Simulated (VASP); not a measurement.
## Bi2Se3: single point with PBE

The system is Bi2Se3.

```
Bi Se
1.0
     2.09366    1.20877   10.43403
    -2.09366    1.20877   10.43403
     0.00000   -2.41755   10.43403
Bi Se
2 3
Cartesian
  0.0000 0.0000 12.3829
  0.0000 0.0000 18.9192
  0.0000 0.0000 0.0000
  0.0000 0.0000 6.9187
  0.0000 0.0000 24.3834
```

```
Program                : VASP 6.6.1
Task                   : single point
Functional             : PBE
Potentials or basis    : VASP PAW PBE potentials, release 64 (Bi_d, Se)
Cutoff                 : 520 eV
k mesh                 : 6 × 6 × 6
Occupations            : gaussian, width 0.02 eV
Spin                   : no spin polarisation
Dipole correction      : no
Further INCAR settings : ALGO = Normal; EDIFF = 1e-06; NBANDS = 32
```

```yaml
Pressure: 0.0 GPa
Largest_force: 0.010 eV/Å
Band_gap_on_the_k_mesh: 0.69 eV (least direct gap 0.71 eV)
```

Forces in eV/Å, atoms in the order of the input:
```
Bi   0.000  0.000 -0.009
Bi   0.000  0.000  0.009
Se   0.000  0.000  0.000
Se   0.000  0.000 -0.010
Se   0.000  0.000  0.010
```

Levels at points of the mesh, in eV from the valence-band top:
```csv
k point,band 20,band 21,band 22,band 23,band 24,band 25,band 26,band 27,band 28,band 29
"(0.00, 0.00, 0.00)",-1.18,-1.18,-0.73,-0.73,-0.02,0.69,1.98,1.98,2.50,3.02
"(0.50, 0.00, 0.00)",-2.22,-2.05,-1.24,-0.82,-0.44,1.42,2.60,3.14,3.40,4.33
"(0.50, 0.50, 0.00)",-2.12,-1.60,-1.07,-0.92,-0.77,1.71,2.51,2.82,3.37,4.10
"(0.50, 0.50, 0.50)",-1.12,-0.91,-0.77,-0.77,-0.28,0.83,2.05,2.05,2.46,2.93
```

It took 8.1 min on 1 thread of Intel(R) Xeon(R) 6975P-C (Granite Rapids), on a shared host, peak memory 0.95 GiB.

Caveat: spin-orbit coupling is left out, which moves the levels of the heavy elements. A k mesh can miss the band edges.
